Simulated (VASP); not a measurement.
# Mg3I (P6/m) in VASP: single point with PBE

Aim: the single point of Mg3I with PBE.

Everything below comes from runs of VASP 6.6.1. Logs are shortened: lines on timing, memory, paths and dates and some standing lists are left out, and cuts for length are marked.

### 1 The cell of the first run

Symmetry: P6/m, No. 175, hexagonal system. The conventional cell has a = 8.016 Å, b = 8.016 Å, c = 8.922 Å, α = 90.00°, β = 90.00°, γ = 120.00°. Within 3.9 Å of Mg (site symmetry m) lie 5 Mg at 2.97 to 3.14 Å and 2 I at 3.53 Å. Within 4.6 Å of I (site symmetry 6) lie 6 Mg at 3.53 Å and 1 I at 3.80 Å.

The cell was generated, and may not be a known phase.

### 2 Single point, PBE

INCAR

```
  ALGO = Normal
  EDIFF = 1E-6
  ENCUT = 520
  GGA = PE
  ISIF = 2
  ISMEAR = 0
  LASPH = True
  LCHARG = False
  LREAL = False
  LWAVE = False
  NBANDS = 23
  NELM = 60
  PREC = Accurate
  SIGMA = 0.01
```

KPOINTS

```
k-points
0
Gamma
  6 6 4
```

POSCAR

```
Mg3I
1.0
    8.0160424534      0.0000000000      0.0000000000
   -4.0080212267      6.9420964024      0.0000000000
    0.0000000000      0.0000000000      8.9221373051
Mg I
6 2
Direct
    0.4198637590      0.1356317992      0.5000000000
    0.8643682008      0.2842319599      0.5000000000
    0.2842319599      0.4198637590      0.5000000000
    0.7157680401      0.5801362410      0.5000000000
    0.1356317992      0.7157680401      0.5000000000
    0.5801362410      0.8643682008      0.5000000000
    0.0000000000      0.0000000000      0.2871882777
    0.0000000000      0.0000000000      0.7128117223
```

Potentials or basis: VASP PAW PBE potentials, release 64 (Mg, I).

The run is started by

```sh
$ cat potpaw_PBE.64/Mg/POTCAR potpaw_PBE.64/I/POTCAR > POTCAR
$ mpirun -np 1 vasp_std > vasp.out
```

OUTCAR:

```text
EDIFF = 1E-6
   ENCUT = 520
   GGA = PE
   ISIF = 2
   ISMEAR = 0
   LASPH = True
   LREAL = False
   NELM = 60
   PREC = Accurate

 ion  position               nearest neighbor table
   1  0.420  0.136  0.500-   3 2.97   5 2.97   6 3.03   4 3.14   2 3.14   7 3.53   8 3.53
   2  0.864  0.284  0.500-   6 2.97   3 2.97   5 3.03   4 3.14   1 3.14   7 3.53   8 3.53
   3  0.284  0.420  0.500-   1 2.97   2 2.97   4 3.03   6 3.14   5 3.14   7 3.53   8 3.53
   4  0.716  0.580  0.500-   6 2.97   5 2.97   3 3.03   1 3.14   2 3.14   7 3.53   8 3.53
   5  0.136  0.716  0.500-   1 2.97   4 2.97   2 3.03   3 3.14   6 3.14   7 3.53   8 3.53
   6  0.580  0.864  0.500-   4 2.97   2 2.97   1 3.03   3 3.14   5 3.14   7 3.53   8 3.53
   7  0.000  0.000  0.287-   1 3.53   6 3.53   4 3.53   3 3.53   5 3.53   2 3.53
   8  0.000  0.000  0.713-   1 3.53   6 3.53   4 3.53   3 3.53   5 3.53   2 3.53

  LATTYP: Found a hexagonal cell.
 ALAT       =     8.0160424534
 C/A-ratio  =     1.1130351862

  Lattice vectors:

 A1 = (   8.0160424534,   0.0000000000,   0.0000000000)
 A2 = (  -4.0080212267,   6.9420964024,   0.0000000000)
 A3 = (   0.0000000000,   0.0000000000,   8.9221373051)

Analysis of symmetry for initial positions (statically):
=====================================================================
 Subroutine PRICEL returns:
 Original cell was already a primitive cell.

 Routine SETGRP: Setting up the symmetry group for a
 hexagonal supercell.

 Subroutine GETGRP returns: Found 12 space group operations
 (whereof 12 operations were pure point group operations)
 out of a pool of 24 trial point group operations.

The static configuration has the point symmetry C_6h.

Analysis of symmetry for dynamics (positions and initial velocities):
=====================================================================
 Subroutine PRICEL returns:
 Original cell was already a primitive cell.

 Routine SETGRP: Setting up the symmetry group for a
 hexagonal supercell.

 Subroutine GETGRP returns: Found 12 space group operations
 (whereof 12 operations were pure point group operations)
 out of a pool of 24 trial point group operations.

The dynamic configuration has the point symmetry C_6h.

 Subroutine INISYM returns: Found 12 space group operations
 (whereof 12 operations are pure point group operations),
 and found     1 'primitive' translations

----------------------------------------------------------------------------------------

                                     Primitive cell

  volume of cell :     496.5003

  direct lattice vectors                    reciprocal lattice vectors
     8.016042453  0.000000000  0.000000000     0.124749838  0.072024353  0.000000000
    -4.008021227  6.942096402  0.000000000     0.000000000  0.144048705  0.000000000
     0.000000000  0.000000000  8.922137305     0.000000000  0.000000000  0.112080768

  length of vectors
     8.016042453  8.016042453  8.922137305     0.144048705  0.144048705  0.112080768

  position of ions in fractional coordinates (direct lattice)
     0.419863759  0.135631799  0.500000000
     0.864368201  0.284231960  0.500000000
     0.284231960  0.419863759  0.500000000
     0.715768040  0.580136241  0.500000000
     0.135631799  0.715768040  0.500000000
     0.580136241  0.864368201  0.500000000
     0.000000000  0.000000000  0.287188278
     0.000000000  0.000000000  0.712811722

  ion indices of the primitive-cell ions
   primitive index   ion index
                 1           1
                 2           2
                 3           3
                 4           4
                 5           5
                 6           6
                 7           7
                 8           8

----------------------------------------------------------------------------------------

 KPOINTS: k-points

Automatic generation of k-mesh.
 Grid dimensions read from file:
 generate k-points for:    6    6    4

 Generating k-lattice:

  Cartesian coordinates                     Fractional coordinates (reciprocal lattice)
     0.020791640  0.012004059  0.000000000     0.166666667  0.000000000  0.000000000
     0.000000000  0.024008118  0.000000000     0.000000000  0.166666667  0.000000000
     0.000000000  0.000000000  0.028020192     0.000000000  0.000000000  0.250000000

  Length of vectors
     0.024008118  0.024008118  0.028020192

  Shift w.r.t. Gamma in fractional coordinates (k-lattice)
     0.000000000  0.000000000  0.000000000

 Subroutine IBZKPT returns following result:
 ===========================================

 Found     24 irreducible k-points:

 Following reciprocal coordinates:
            Coordinates               Weight
  0.000000  0.000000  0.000000      1.000000
  0.166667  0.000000  0.000000      6.000000
  0.333333  0.000000  0.000000      6.000000
  0.500000  0.000000  0.000000      3.000000
  0.166667  0.166667  0.000000      6.000000
  0.333333  0.166667  0.000000      6.000000
[... 16 lines left out ...]
 -0.333333  0.500000  0.500000      6.000000
  0.333333  0.333333  0.500000      2.000000
   k-points           NKPTS =     24   k-points in BZ     NKDIM =     24   number of bands    NBANDS=     23
   number of dos      NEDOS =    301   number of ions     NIONS =      8
   total plane-waves  NPLWV = 252000
   dimension x,y,z NGX =    60 NGY =   60 NGZ =   70
   dimension x,y,z NGXF=   120 NGYF=  120 NGZF=  140
   ions per type =               6   2
   NGX,Y,Z   is equivalent  to a cutoff of  12.44, 12.44, 13.04 a.u.
   NGXF,Y,Z  is equivalent  to a cutoff of  24.89, 24.89, 26.09 a.u.
 SYSTEM =  unknown system
   PREC   = accura    normal or accurate (medium, high low for compatibility)
   ISTART =      0    job   : 0-new  1-cont  2-samecut
   ICHARG =      2    charge: 1-file 2-atom 10-const
   ISPIN  =      1    spin polarized calculation?
   LNONCOLLINEAR =      F non collinear calculations
   LSORBIT =      F    spin-orbit coupling
   LASPH  =      T    aspherical Exc in radial PAW
   ENCUT  =  520.0 eV  38.22 Ry    6.18 a.u.  14.90 14.90 16.59*2*pi/ulx,y,z
   NELM   =     60;   NELMIN=  2; NELMDL= -5     # of ELM steps
   EDIFF  = 0.1E-05   stopping-criterion for ELM
   LREAL  =      F    real-space projection
   EDIFFG = 0.1E-04   stopping-criterion for IOM
   NSW    =      0    number of steps for IOM
   IBRION =     -1    ionic relax: 0-MD 1-quasi-New 2-CG
   NFREE  =      0    steps in history (QN), initial steepest desc. (CG)
   ISIF   =      2    stress and relaxation
   ISYM   =      2    0-nonsym 1-usesym 2-fastsym
   POTIM  = 0.5000    time-step for ionic-motion
   TEBEG  =    0.0;   TEEND  =   0.0 temperature during run
   PSTRESS=    0.0 pullay stress
   NELECT =      26.0000    total number of electrons
   NUPDOWN=      -1.0000    fix difference up-down
   EMIN   =  10.00;   EMAX   =-10.00  energy-range for DOS
   EFERMI =   0.00;   METHOD = LEGACY
   ISMEAR =     0;   SIGMA  =   0.01  broadening in eV -4-tet -1-fermi 0-gaus
   EFERMI_NEDOS =   21; number of points for ismear=-14 and -15
   IALGO  =     38    algorithm
   IMIX   =      4    mixing-type and parameters
     AMIX     =   0.40;   BMIX     =  1.00
     AMIX_MAG =   1.60;   BMIX_MAG =  1.00
  volume/ion in A,a.u.               =      62.06       418.82
  Fermi-wavevector in a.u.,A,eV,Ry     =   0.612481  1.157422  5.103997  0.375133
  Thomas-Fermi vector in A             =   1.668785
   LORBIT       =      0    0 simple, 1 ext, 2 COOP (PROOUT), +10 PAW based schemes
   GGA     = PE    functional components
   LHFCALC =     F    Hartree Fock is set to
   AEXX    =    0.0000 exact exchange contribution
   IVDW    =     0    specifies the selected vdW correction
   LEPSILON=     F    determine dielectric tensor
   LRPA    =     F    only Hartree local field effects (RPA)
 non-spin polarized calculation
 Gauss-broadening in eV      SIGMA  =   0.01
  energy-cutoff  :      520.00
  volume of cell :      496.50
 maximum number of plane-waves:     13396
   NGX = 29   NGY = 29   NGZ = 33

 number of electron      26.0000001 magnetization

 Free energy of the ion-electron system (eV)
  ---------------------------------------------------
  ext. energy  EPLUGINS =         0.00000000
  ---------------------------------------------------
  free energy    TOTEN  =       -10.48109671 eV

  energy without entropy =      -10.48063802  energy(sigma->0) =      -10.48086737

 E-fermi :  -0.3746     XC(G=0):  -4.9982

 val. band max:       -0.3861102925   @ k =   0.0000   0.0000   0.0000
 cond. band min:      -0.3729569750   @ k =   0.1667   0.0000   0.0000
 fundamental gap:      0.0131533175
 Fermi energy:        -0.3746378419

 k-point     1 :       0.0000    0.0000    0.0000
  band No.  band energies     occupation
      1     -13.3843      2.00000
      2     -13.0953      2.00000
      3      -5.3597      2.00000
      4      -4.3674      2.00000
      5      -4.3674      2.00000
      6      -3.8534      2.00000
[... 15 lines left out ...]
     22       3.1448      0.00000
     23       3.1522      0.00000

 k-point     2 :       0.1667    0.0000    0.0000
  band No.  band energies     occupation
      1     -13.3840      2.00000
      2     -13.0952      2.00000
      3      -5.3371      2.00000
      4      -4.4588      2.00000
      5      -4.4114      2.00000
      6      -3.7437      2.00000
[... 15 lines left out ...]
     22       2.9854      0.00000
     23       3.4047      0.00000

 k-point     3 :       0.3333    0.0000    0.0000
  band No.  band energies     occupation
      1     -13.3835      2.00000
      2     -13.0951      2.00000
      3      -5.2722      2.00000
      4      -4.6337      2.00000
      5      -4.4888      2.00000
      6      -3.6854      2.00000
[... 15 lines left out ...]
     22       2.6256      0.00000
     23       3.2255      0.00000
[... 495 lines left out ...]
 k-point    23 :      -0.3333    0.5000    0.5000
  band No.  band energies     occupation
      1     -13.3734      2.00000
      2     -13.1065      2.00000
      3      -5.1857      2.00000
      4      -4.7577      2.00000
      5      -4.5071      2.00000
      6      -3.4818      2.00000
[... 15 lines left out ...]
     22       2.8516      0.00000
     23       2.9463      0.00000

 k-point    24 :       0.3333    0.3333    0.5000
  band No.  band energies     occupation
      1     -13.3733      2.00000
      2     -13.1065      2.00000
      3      -5.0110      2.00000
      4      -5.0110      2.00000
      5      -4.5136      2.00000
      6      -3.4495      2.00000
[... 15 lines left out ...]
     22       2.4723      0.00000
     23       3.3487      0.00000

------------------------ aborting loop because EDIFF is reached ----------------------------------------

  FORCE on cell =-STRESS in cart. coord.  units (eV):
  Direction    XX          YY          ZZ          XY          YZ          ZX
  --------------------------------------------------------------------------------------
  -------------------------------------------------------------------------------------
  Total       -0.0782742     -0.0782742      0.0053827     -0.0000001      0.0000000      0.0000000
  in kB       -0.2525861     -0.2525861      0.0173697     -0.0000002      0.0000000      0.0000000
  external PRESSURE =      -0.1626009 kB  Pullay stress =       0.0000000 kB

 VOLUME and BASIS-vectors are now :
 -----------------------------------------------------------------------------
  energy-cutoff  :      520.00
  volume of cell :      496.50
      direct lattice vectors                 reciprocal lattice vectors
     8.016042453  0.000000000  0.000000000     0.124749838  0.072024353  0.000000000
    -4.008021227  6.942096402  0.000000000     0.000000000  0.144048705  0.000000000
     0.000000000  0.000000000  8.922137305     0.000000000  0.000000000  0.112080768

 POSITION                                       TOTAL-FORCE (eV/Angst)
 -----------------------------------------------------------------------------------
      2.82203      0.94157      4.46107         0.000337     -0.000042      0.000000
      5.78960      1.97317      4.46107        -0.000132      0.000313      0.000000
      0.59559      2.91473      4.46107         0.000205      0.000271      0.000000
      3.41243      4.02736      4.46107        -0.000205     -0.000271     -0.000000
     -1.78158      4.96893      4.46107         0.000132     -0.000313      0.000000
      1.18599      6.00053      4.46107        -0.000337      0.000042     -0.000000
      0.00000      0.00000      2.56233         0.000000     -0.000000      0.002705
      0.00000      0.00000      6.35980         0.000000     -0.000000     -0.002705
 -----------------------------------------------------------------------------------
    total drift:                                0.000000      0.000000     -0.000000

  FREE ENERGIE OF THE ION-ELECTRON SYSTEM (eV)
  ---------------------------------------------------
  free  energy   TOTEN  =       -10.4810967147 eV

  energy  without entropy=      -10.4806380212  energy(sigma->0) =      -10.48086737
```

Wall time 6.7 min (1 thread of AMD EPYC 7R13 (Zen 3), shared host); peak memory 0.66 GiB.

Results:

| Property | Result |
| --- | --- |
| Free energy | -10.4811 eV |
| Pressure | 0.0 GPa |
| Band gap on the k mesh | zero (bands 13 and 14 overlap by 0.05 eV) |

Forces on the atoms (eV/Å):
```
Mg   0.000  0.000  0.000
Mg   0.000  0.000  0.000
Mg   0.000  0.000  0.000
Mg   0.000  0.000  0.000
Mg   0.000  0.000  0.000
Mg   0.000  0.000  0.000
I    0.000  0.000  0.003
I    0.000  0.000 -0.003
```

Caveat: spin-orbit coupling is left out, which moves the levels of the heavy elements; this functional lacks dispersion, which binds layers or chains, so the pressure and a relaxed spacing across them are unreliable.
